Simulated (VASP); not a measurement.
A run of VASP 6.6.1 is set up as follows.

Contents of INCAR:

```
ALGO = Normal
EDIFF = 1E-7
ENCUT = 520
GGA = PE
ISIF = 2
ISMEAR = 0
KPAR = 4
LASPH = True
LCHARG = True
LREAL = Auto
LVHAR = True
LWAVE = False
NBANDS = 129
NELM = 60
PREC = Accurate
SIGMA = 0.01
```

File KPOINTS:

```
k-points
0
Gamma
  3 3 3
```

POSCAR

```
Sn9O16
1.0
   -4.8271903414     -4.8271903414      0.0000000000
    4.8271903414     -4.8271903414      0.0000000000
    0.0000000000      4.8271903414      6.4763045005
Sn O
9 16
Direct
    0.2399622234      0.6359832617      0.2442605483
    0.3681124551      0.8787230396      0.7491200124
    0.6217768292      0.1129802969      0.2440501152
    0.8633577415      0.3742678875      0.7389879703
    0.0004199277      0.0524442332     -0.0088579483
    0.2534374308      0.3051294385      0.4969773845
    0.4776760121      0.4401150144     -0.0306264752
    0.7520196586      0.7158820607      0.5186211457
    0.9020117261      0.8167279705      0.2436835452
    0.1131180621      0.3580787494      0.2441227886
    0.3596968941      0.5838062236      0.7707271367
    0.5218827685      0.7650191491      0.2444411068
    0.8333953106      0.0577584193      0.7176311218
    0.1489618942      0.9983546428      0.2439439010
    0.3621808510      0.1539661958      0.6989136237
    0.6213314421      0.4164576009      0.2441957090
    0.9072390809      0.6994417131      0.7888977767
    0.1747311792      0.4034904354     -0.0478566277
    0.4665802184      0.6949409823      0.5362238122
    0.6891919209      0.0234960392     -0.0148093274
    0.9480182483      0.2817593785      0.5026975907
    0.7689603452      0.4890164854     -0.0293458567
    0.0421552173      0.7622663738      0.5172778333
    0.3072446212      0.0254543622     -0.0042575110
    0.5555943158      0.2735045857      0.4924100112
```

Potentials or basis: VASP PAW PBE potentials, release 64 (Sn_d, O).

The run is started by

```sh
$ cat potpaw_PBE.64/Sn_d/POTCAR potpaw_PBE.64/O/POTCAR > POTCAR
$ mpirun -np 4 vasp_std > vasp.out
```

Task: Estimate the largest force.

Result: 0.104 eV/Å.

Task: Estimate the pressure.

Result: 15.5 GPa.

Task: What does it give for the band gap on the k mesh?

Result: 0.54 eV.

Stress tensor (GPa, compression positive):
```
13.85  0.16  0.01
 0.16 17.67 -0.01
 0.01 -0.01 15.09
```

Caveat: the cell differs from its parent crystal (with an interstitial atom, then relaxed in part); spin-orbit coupling is left out, which moves the levels of the heavy elements.

Timing: the PBE single point behind this (25 atoms in its input) needed 7.5 min of wall time on 4 MPI ranks of Intel Xeon Platinum 8259CL (Skylake/Cascade Lake). The host was shared with other jobs, which can slow a run.
